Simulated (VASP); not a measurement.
# BaAlP4 (Cmc2_1) in VASP: single point with PBE

Aim: the single point of BaAlP4 with PBE.

All numbers are computed with VASP 6.6.1; they aren't measurements. Logs are shortened: lines on timing, memory, paths and dates and some standing lists are left out, and cuts for length are marked.

### Step 1. The cell of the first run

The typed cell holds 12 atoms: a = 4.496 Å, b = 8.219 Å, c = 6.340 Å, α = 90.00°, β = 90.00°, γ = 74.13°.

### Step 2. Single point, PBE

INCAR

```
PREC = Accurate ; ENCUT = 500
EDIFF = 1E-6 ; ISMEAR = -1
SIGMA = 0.1 ; LREAL = F
LASPH = T ; NELM = 120
ALGO = Normal ; ISIF = 2
LWAVE = F ; LCHARG = F
GGA = PE ; NBANDS = 45
GGA_COMPAT = F
```

KPOINTS

```
regular mesh
0
Gamma
  5 5 3
```

POSCAR

```
BaAlP4
1.0
    4.4963130000     -0.0000001422      0.0000000000
    2.2481562500     -7.9058690711      0.0000000000
    0.0000000000      0.0000000000     -6.3404430000
Ba Al P
2 2 8
Direct
    0.8896331418      0.2207337164      0.4944779307
    0.1103668582      0.7792662836      0.9944779307
    0.3733334109      0.2533331782     -0.0057677700
    0.6266665891      0.7466668218      0.4942322300
    0.2708567744      0.4582864512      0.2722336856
    0.7291432256      0.5417135488      0.7722336856
    0.2707917029      0.4584165943      0.7164419196
    0.7292082971      0.5415834057      0.2164419196
    0.4999688782      0.0000622436      0.2444443675
    0.5000311218      0.9999377564      0.7444443675
    0.9265386160      0.1469227680     -0.0055301334
    0.0734613840      0.8530772320      0.4944698666
```

Potentials or basis: VASP PAW PBE potentials, release 64 (Ba_sv, Al, P).

Run with:

```bash
> cat potpaw_PBE.64/Ba_sv/POTCAR potpaw_PBE.64/Al/POTCAR potpaw_PBE.64/P/POTCAR > POTCAR
> mpirun -np 1 vasp_std > vasp.out
```

OUTCAR:

```text
PREC = Accurate
   ENCUT = 500
   EDIFF = 1E-6
   ISMEAR = -1
   LREAL = F
   LASPH = T
   NELM = 120
   ISIF = 2
   GGA = PE

 ion  position               nearest neighbor table
   1  0.890  0.221  0.494-  12 2.91   6 3.09   8 3.09  11 3.22  11 3.22   7 3.25   7 3.25   5 3.25
                             5 3.25   9 3.26   9 3.26  10 3.26  10 3.26   3 3.89   3 3.89   3 3.90
   2  0.110  0.779  0.994-  11 2.91   5 3.09   7 3.09  12 3.22  12 3.22   8 3.25   8 3.25   6 3.25
                             6 3.25  10 3.26  10 3.26   9 3.26   9 3.26   4 3.89   4 3.89   4 3.90
   3  0.373  0.253  0.994-   7 2.39   5 2.39  11 2.40  11 2.40  10 2.55   9 2.55   1 3.89   1 3.89
                             1 3.90   1 3.90
   4  0.627  0.747  0.494-   8 2.39   6 2.39  12 2.40  12 2.40   9 2.55  10 2.55   2 3.89   2 3.89
                             2 3.90   2 3.90
   5  0.271  0.458  0.272-   8 2.37   8 2.37   3 2.39   7 2.82   2 3.09   1 3.25   1 3.25
   6  0.729  0.542  0.772-   7 2.37   7 2.37   4 2.39   8 2.82   1 3.09   2 3.25   2 3.25
   7  0.271  0.458  0.716-   6 2.37   6 2.37   3 2.39   5 2.82   2 3.09   1 3.25   1 3.25
   8  0.729  0.542  0.216-   5 2.37   5 2.37   4 2.39   6 2.82   1 3.09   2 3.25   2 3.25
   9  0.500  0.000  0.244-   4 2.55   3 2.55   1 3.26   1 3.26   2 3.26   2 3.26
  10  0.500  1.000  0.744-   3 2.55   4 2.55   2 3.26   2 3.26   1 3.26   1 3.26
  11  0.927  0.147  0.994-   3 2.40   3 2.40   2 2.91   1 3.22   1 3.22
  12  0.073  0.853  0.494-   4 2.40   4 2.40   1 2.91   2 3.22   2 3.22

  LATTYP: Found a base centered orthorhombic cell.
 ALAT       =     4.4963130000
 B/A-ratio  =     3.5166008238
 C/A-ratio  =     1.4101427103

  Lattice vectors:

 A1 = (   2.2481567500,   7.9058689289,   0.0000000000)
 A2 = (   2.2481562500,  -7.9058690711,   0.0000000000)
 A3 = (   0.0000000000,   0.0000000000,  -6.3404430000)

Analysis of symmetry for initial positions (statically):
=====================================================================
 Subroutine PRICEL returns:
 Original cell was already a primitive cell.

 Routine SETGRP: Setting up the symmetry group for a
 base centered orthorhombic supercell.

 Subroutine GETGRP returns: Found  4 space group operations
 (whereof  2 operations were pure point group operations)
 out of a pool of  8 trial point group operations.

The static configuration has the point symmetry C_1h.
 The point group associated with its full space group is C_2v.

Analysis of symmetry for dynamics (positions and initial velocities):
=====================================================================
 Subroutine PRICEL returns:
 Original cell was already a primitive cell.

 Routine SETGRP: Setting up the symmetry group for a
 base centered orthorhombic supercell.

 Subroutine GETGRP returns: Found  4 space group operations
 (whereof  2 operations were pure point group operations)
 out of a pool of  8 trial point group operations.

The dynamic configuration has the point symmetry C_1h.
 The point group associated with its full space group is C_2v.

 Subroutine INISYM returns: Found  4 space group operations
 (whereof  2 operations are pure point group operations),
 and found     1 'primitive' translations

----------------------------------------------------------------------------------------

                                     Primitive cell

  volume of cell :     225.3854

  direct lattice vectors                    reciprocal lattice vectors
     4.496313000 -0.000000142  0.000000000     0.222404448  0.063244147  0.000000000
     2.248156250 -7.905869071  0.000000000    -0.000000004 -0.126488309  0.000000000
     0.000000000  0.000000000 -6.340443000     0.000000000  0.000000000 -0.157717686

  length of vectors
     4.496313000  8.219304855  6.340443000     0.231221886  0.126488309  0.157717686

  position of ions in fractional coordinates (direct lattice)
     0.889633142  0.220733716  0.494477931
     0.110366858  0.779266284  0.994477931
     0.373333411  0.253333178  0.994232230
     0.626666589  0.746666822  0.494232230
     0.270856774  0.458286451  0.272233686
     0.729143226  0.541713549  0.772233686
     0.270791703  0.458416594  0.716441920
     0.729208297  0.541583406  0.216441920
     0.499968878  0.000062244  0.244444368
     0.500031122  0.999937756  0.744444368
     0.926538616  0.146922768  0.994469867
     0.073461384  0.853077232  0.494469867

  ion indices of the primitive-cell ions
   primitive index   ion index
                 1           1
                 2           2
                 3           3
                 4           4
                 5           5
                 6           6
                 7           7
                 8           8
                 9           9
                10          10
                11          11
                12          12

----------------------------------------------------------------------------------------

 KPOINTS: regular mesh

Automatic generation of k-mesh.
 Grid dimensions read from file:
 generate k-points for:    5    5    3

 Generating k-lattice:

  Cartesian coordinates                     Fractional coordinates (reciprocal lattice)
     0.044480890  0.012648829  0.000000000     0.200000000  0.000000000  0.000000000
    -0.000000001 -0.025297662  0.000000000     0.000000000  0.200000000  0.000000000
     0.000000000  0.000000000 -0.052572562     0.000000000  0.000000000  0.333333333

  Length of vectors
     0.046244377  0.025297662  0.052572562

  Shift w.r.t. Gamma in fractional coordinates (k-lattice)
     0.000000000  0.000000000  0.000000000

 Subroutine IBZKPT returns following result:
 ===========================================

 Found     18 irreducible k-points:

 Following reciprocal coordinates:
            Coordinates               Weight
  0.000000  0.000000  0.000000      1.000000
  0.200000  0.000000  0.000000      4.000000
  0.400000  0.000000  0.000000      4.000000
  0.000000  0.200000  0.000000      2.000000
  0.400000  0.200000  0.000000      2.000000
 -0.400000  0.200000  0.000000      4.000000
[... 10 lines left out ...]
  0.000000  0.400000  0.333333      4.000000
 -0.200000  0.400000  0.333333      4.000000
   k-points           NKPTS =     18   k-points in BZ     NKDIM =     18   number of bands    NBANDS=     45
   number of dos      NEDOS =    301   number of ions     NIONS =     12
   total plane-waves  NPLWV = 103680
   dimension x,y,z NGX =    36 NGY =   60 NGZ =   48
   dimension x,y,z NGXF=    72 NGYF=  120 NGZF=   96
   ions per type =               2   2   8
   NGX,Y,Z   is equivalent  to a cutoff of  13.31, 12.14, 12.59 a.u.
   NGXF,Y,Z  is equivalent  to a cutoff of  26.62, 24.27, 25.17 a.u.
 SYSTEM =  unknown system
   PREC   = accura    normal or accurate (medium, high low for compatibility)
   ISTART =      0    job   : 0-new  1-cont  2-samecut
   ICHARG =      2    charge: 1-file 2-atom 10-const
   ISPIN  =      1    spin polarized calculation?
   LNONCOLLINEAR =      F non collinear calculations
   LSORBIT =      F    spin-orbit coupling
   LASPH  =      T    aspherical Exc in radial PAW
   ENCUT  =  500.0 eV  36.75 Ry    6.06 a.u.   8.20 14.99 11.56*2*pi/ulx,y,z
   NELM   =    120;   NELMIN=  2; NELMDL= -5     # of ELM steps
   EDIFF  = 0.1E-05   stopping-criterion for ELM
   LREAL  =      F    real-space projection
   EDIFFG = 0.1E-04   stopping-criterion for IOM
   NSW    =      0    number of steps for IOM
   IBRION =     -1    ionic relax: 0-MD 1-quasi-New 2-CG
   NFREE  =      0    steps in history (QN), initial steepest desc. (CG)
   ISIF   =      2    stress and relaxation
   ISYM   =      2    0-nonsym 1-usesym 2-fastsym
   POTIM  = 0.5000    time-step for ionic-motion
   TEBEG  =    0.0;   TEEND  =   0.0 temperature during run
   PSTRESS=    0.0 pullay stress
   NELECT =      66.0000    total number of electrons
   NUPDOWN=      -1.0000    fix difference up-down
   EMIN   =  10.00;   EMAX   =-10.00  energy-range for DOS
   EFERMI =   0.00;   METHOD = LEGACY
   ISMEAR =    -1;   SIGMA  =   0.10  broadening in eV -4-tet -1-fermi 0-gaus
   EFERMI_NEDOS =   21; number of points for ismear=-14 and -15
   IALGO  =     38    algorithm
   IMIX   =      4    mixing-type and parameters
     AMIX     =   0.40;   BMIX     =  1.00
     AMIX_MAG =   1.60;   BMIX_MAG =  1.00
  volume/ion in A,a.u.               =      18.78       126.75
  Fermi-wavevector in a.u.,A,eV,Ry     =   1.087129  2.054375 16.080024  1.181848
  Thomas-Fermi vector in A             =   2.223281
   LORBIT       =      0    0 simple, 1 ext, 2 COOP (PROOUT), +10 PAW based schemes
   GGA     = PE    functional components
   LHFCALC =     F    Hartree Fock is set to
   AEXX    =    0.0000 exact exchange contribution
   IVDW    =     0    specifies the selected vdW correction
   LEPSILON=     F    determine dielectric tensor
   LRPA    =     F    only Hartree local field effects (RPA)
 non-spin polarized calculation
  energy-cutoff  :      500.00
  volume of cell :      225.39
 maximum number of plane-waves:      5739
 NGX is ok and might be reduce to    36

 number of electron      66.0000000 magnetization

 Free energy of the ion-electron system (eV)
  ---------------------------------------------------
  ext. energy  EPLUGINS =         0.00000000
  ---------------------------------------------------
  free energy    TOTEN  =       -55.72322831 eV

  energy without entropy =      -55.55027430  energy(sigma->0) =      -55.63675130

 E-fermi :   6.5393     XC(G=0): -10.4660

 val. band max:        6.5273806671   @ k =   0.0000   0.2000   0.3333
 cond. band min:       6.5562366050   @ k =   0.0000   0.2000   0.0000
 fundamental gap:      0.0288559379
 Fermi energy:         6.5392629107

 k-point     1 :       0.0000    0.0000    0.0000
  band No.  band energies     occupation
      1     -20.1780      2.00000
      2     -20.1575      2.00000
      3      -7.4521      2.00000
      4      -6.5796      2.00000
      5      -6.5457      2.00000
      6      -6.0087      2.00000
[... 37 lines left out ...]
     44      10.0587      0.00000
     45      10.1152      0.00000

 k-point     2 :       0.2000    0.0000    0.0000
  band No.  band energies     occupation
      1     -20.1702      2.00000
      2     -20.1517      2.00000
      3      -7.2660      2.00000
      4      -6.5785      2.00000
      5      -6.4069      2.00000
      6      -5.9482      2.00000
[... 37 lines left out ...]
     44      10.4660      0.00000
     45      10.9399      0.00000

 k-point     3 :       0.4000    0.0000    0.0000
  band No.  band energies     occupation
      1     -20.1573      2.00000
      2     -20.1423      2.00000
      3      -6.8738      2.00000
      4      -6.5733      2.00000
      5      -6.1105      2.00000
      6      -6.0349      2.00000
[... 37 lines left out ...]
     44      10.7751      0.00000
     45      11.1843      0.00000

 k-point     4 :       0.0000    0.2000    0.0000
  band No.  band energies     occupation
      1     -20.1767      2.00000
      2     -20.1588      2.00000
      3      -7.4672      2.00000
      4      -6.6798      2.00000
      5      -6.5367      2.00000
      6      -5.8544      2.00000
[... 613 lines left out ...]
     44      10.9049      0.00000
     45      11.2500      0.00000

 k-point    17 :       0.0000    0.4000    0.3333
  band No.  band energies     occupation
      1     -20.1705      2.00000
      2     -20.1640      2.00000
      3      -7.4218      2.00000
      4      -7.1822      2.00000
      5      -6.1606      2.00000
      6      -5.8009      2.00000
[... 37 lines left out ...]
     44      10.6083      0.00000
     45      11.0832      0.00000

 k-point    18 :      -0.2000    0.4000    0.3333
  band No.  band energies     occupation
      1     -20.1634      2.00000
      2     -20.1574      2.00000
      3      -7.2362      2.00000
      4      -7.0103      2.00000
      5      -6.0618      2.00000
      6      -6.0013      2.00000
[... 37 lines left out ...]
     44      11.0474      0.00000
     45      11.1598      0.00000

------------------------ aborting loop because EDIFF is reached ----------------------------------------

  FORCE on cell =-STRESS in cart. coord.  units (eV):
  Direction    XX          YY          ZZ          XY          YZ          ZX
  --------------------------------------------------------------------------------------
  -------------------------------------------------------------------------------------
  Total       -1.1018785     25.8846954      8.2129744      0.0000009      0.0000000      0.0000000
  in kB       -7.8328269    184.0042650     58.3828509      0.0000061      0.0000000      0.0000000
  external PRESSURE =      78.1847630 kB  Pullay stress =       0.0000000 kB

 VOLUME and BASIS-vectors are now :
 -----------------------------------------------------------------------------
  energy-cutoff  :      500.00
  volume of cell :      225.39
      direct lattice vectors                 reciprocal lattice vectors
     4.496313000 -0.000000142  0.000000000     0.222404448  0.063244147  0.000000000
     2.248156250 -7.905869071  0.000000000    -0.000000004 -0.126488309  0.000000000
     0.000000000  0.000000000 -6.340443000     0.000000000  0.000000000 -0.157717686

 POSITION                                       TOTAL-FORCE (eV/Angst)
 -----------------------------------------------------------------------------------
      4.49631     -1.74509     -3.13521        -0.000000     -0.027242      0.000086
      2.24816     -6.16078     -6.30543         0.000000      0.027242      0.000086
      2.24816     -2.00282     -6.30387        -0.000000     -0.004184     -0.000392
      4.49631     -5.90305     -3.13365         0.000000      0.004184     -0.000392
      2.24816     -3.62315     -1.72608         0.000000      0.005681      0.003948
      4.49631     -4.28272     -4.89630        -0.000000     -0.005681      0.003948
      2.24816     -3.62418     -4.54256         0.000000      0.005511     -0.003925
      4.49631     -4.28169     -1.37234        -0.000000     -0.005511     -0.003925
      2.24816     -0.00049     -1.54989         0.000000      0.000590      0.000398
      4.49631     -7.90538     -4.72011        -0.000000     -0.000590      0.000398
      4.49631     -1.16155     -6.30538        -0.000000     -0.088919     -0.000115
      2.24816     -6.74432     -3.13516         0.000000      0.088919     -0.000115
 -----------------------------------------------------------------------------------
    total drift:                               -0.000000     -0.000000      0.000007

  FREE ENERGIE OF THE ION-ELECTRON SYSTEM (eV)
  ---------------------------------------------------
  free  energy   TOTEN  =       -55.7232283069 eV

  energy  without entropy=      -55.5502742963  energy(sigma->0) =      -55.63675130
```

Wall time 3.3 min (1 thread of Intel Xeon 8481C, shared host); peak memory 0.39 GiB.

What came out:

| Quantity | Value |
| --- | --- |
| Free energy | -55.7232 eV |
| Pressure | 7.8 GPa |
| Largest force | 0.089 eV/Å |
| Band gap on the k mesh | zero (bands 33 and 34 overlap by 1.16 eV) |

Forces in eV/Å, atoms in the order of the input:
```
Ba   0.000 -0.027  0.000
Ba   0.000  0.027  0.000
Al   0.000 -0.004  0.000
Al   0.000  0.004  0.000
P    0.000  0.006  0.004
P    0.000 -0.006  0.004
P    0.000  0.006 -0.004
P    0.000 -0.006 -0.004
P    0.000  0.001  0.000
P    0.000 -0.001  0.000
P    0.000 -0.089  0.000
P    0.000  0.089  0.000
```

Levels at points of the mesh, in eV from the Fermi level:
```csv
k point,band 29,band 30,band 31,band 32,band 33,band 34,band 35,band 36,band 37,band 38
"(0.00, 0.00, 0.00)",-1.63,-1.25,-1.00,-0.59,-0.17,-0.13,0.17,0.59,1.58,2.06
```

Caveat: the stress differs along the axes, from -1 to 18 GPa; spin-orbit coupling is left out, which moves the levels of the heavy elements.

The gap in the log of VASP goes by the Fermi energy; the results here count the filled bands.